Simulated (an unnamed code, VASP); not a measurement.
## Two plane-wave programs on CsAs

File INCAR:

```
SYSTEM = CsAs
  PREC = Accurate
  ENCUT = 600
  EDIFF = 1E-7
  ISMEAR = 0
  SIGMA = 0.1
  LREAL = .False.
  LASPH = .True.
  NELM = 60
  ALGO = Normal
  ISIF = 3
  LWAVE = .False.
  LCHARG = .False.
  GGA = PE
  IBRION = 2
  NSW = 100
  EDIFFG = -0.01
```

The input KPOINTS:

```
Automatic mesh
0
Gamma
  18 18 10
  0 0 0
```

Contents of POSCAR:

```
CsAs
1.0
    3.7401469313      0.0000000000      0.0000000000
   -1.8700734657      3.2390622564      0.0000000000
    0.0000000000      0.0000000000      5.9623408643
Cs As
1 1
Direct
    0.0000000000      0.0000000000      0.0000000000
    0.6666666667      0.3333333333      0.5000000000
```

Input for the unnamed code:

```yaml
crystal:
  lattice:
    - [3.7401469313, 0.0, 0.0]
    - [-1.8700734657, 3.2390622564, 0.0]
    - [0.0, 0.0, 5.9623408643]
  atoms:
    - { symbol: Cs, position: [0.0, 0.0, 0.0] }
    - { symbol: As, position: [0.6666666667, 0.3333333333, 0.5] }
basis:
  ecutwfc: 420
kpoints:
  mp_grid: { grid: [18, 18, 10] }
hamiltonian:
  xc: pbe
scf:
  occupations: { method: gaussian, width: 0.1 }
output:
  forces: true
  stress: true
  eigenvalues: true
relax:
  adjacent_minimum: "off"
  f_tol: 0.01
  max_steps: 80
  cell: { stress_tol: 0.05 }
```

Alike in both runs: task relaxation of cell and atoms; functional PBE; k mesh 18 × 18 × 10; occupations gaussian, width 0.1 eV; no spin polarisation.

|  | VASP | unnamed code |
| --- | --- | --- |
| version | VASP 6.6.1 | unnamed code |
| potentials or method | VASP PAW PBE potentials, release 64 (Cs_sv, As) | scalar-relativistic, plane waves, PAW |
| plane-wave cutoff (eV) | 600 | 420 |
| valence electrons in the cell | 14 | 24 |

|  | VASP | unnamed code | unnamed code less VASP |
| --- | --- | --- | --- |
| gap on the k mesh at the Fermi level, each at its own relaxed structure (eV) | none | none | - |
| relaxed volume (Å³/atom) | 35.35 | 34.98 | -0.369 |
| relaxed length of the cell vector where the two differ most in proportion (Å) | 3.690 | 3.671 | -0.0192 |

A gap of «none» marks a metal or a gap that the smearing closes. VASP's potentials hold 14 valence electrons a cell and the unnamed code's 24, so a difference there can come from the potentials and not from the codes.

Spin-orbit coupling is off throughout.

Time and hardware:

|  | unnamed code | VASP |
| --- | --- | --- |
| wall time | 245 s | not given |
| run on | 1 thread | 1 core |
| processor | Intel Xeon at 2.5 GHz (Skylake/Cascade Lake) | Intel Xeon 6975P-C (Granite Rapids) |
| launch command | `dft run input.yaml --threads 1 --pin off --max-ram 2560MiB --backend cpu --events-out ev --progress --plain --runs-dir out` | `mpirun -np 1 vasp_std > vasp.out` |

Each run was timed once on a host shared with other jobs, which can slow it. The unnamed code's time covers its whole relaxation, of 4 steps. The unnamed code was a development build. These times show the scale of the cost.
